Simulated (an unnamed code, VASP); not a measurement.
**SiO2: VASP beside the unnamed code**

```xyz
6
Lattice="4.2798 0.0000 0.0000 0.0000 4.2798 0.0000 0.0000 0.0000 2.7252" Properties=species:S:1:pos:R:3 pbc="T T T"
Si    2.1399    2.1399    1.3626
Si    0.0000    0.0000    0.0000
O     2.9720    2.9720    0.0000
O     0.8321    3.4477    1.3626
O     1.3078    1.3078    0.0000
O     3.4477    0.8321    1.3626
```

Alike in both runs: task single point; functional LDA; k mesh 6 × 6 × 8; occupations gaussian, width 0.05 eV; no spin polarisation.

```csv
,VASP,unnamed code
version,VASP 6.6.1,unnamed code
potentials or method,"VASP PAW LDA potentials, release 64 (Si, O), cutoff 520 eV","scalar-relativistic, plane waves, PAW"
valence electrons in the cell,32,32
```

```csv
,VASP,unnamed code,unnamed code less VASP
gap on the k mesh at the Fermi level (eV),4.39,4.39,+0.002
least direct gap on the mesh (eV),4.39,4.39,+0.002
pressure (GPa),-22.5,-23.3,-0.85
"traceless stress, the component that is largest in VASP (GPa)",-1.13,-1.70,-0.571
rms of the force components (eV/Å),0.239,0.255,+0.0157
```

LDA's correlation is that of Perdew and Zunger in VASP and of Perdew and Wang (1992) in the unnamed code. Atom by atom the forces differ by 0.016 eV/Å (rms over components).

How long it took:

|  | VASP | unnamed code |
| --- | --- | --- |
| wall time | not given | 3.9 s |
| run on | 1 core | 2 threads |
| processor | Intel Xeon 6975P-C | Arm Neoverse N1 |
| launch command | `mpirun -np 1 vasp_std > vasp.out` | `dft run input.yaml --threads 2 --pin off --max-ram 4096MiB --backend cpu --events-out ev --progress --plain --runs-dir out` |

Each time is that of a single run on a shared host, so it is rough. A run may also have computed things that aren't shown. The unnamed code was a development build.
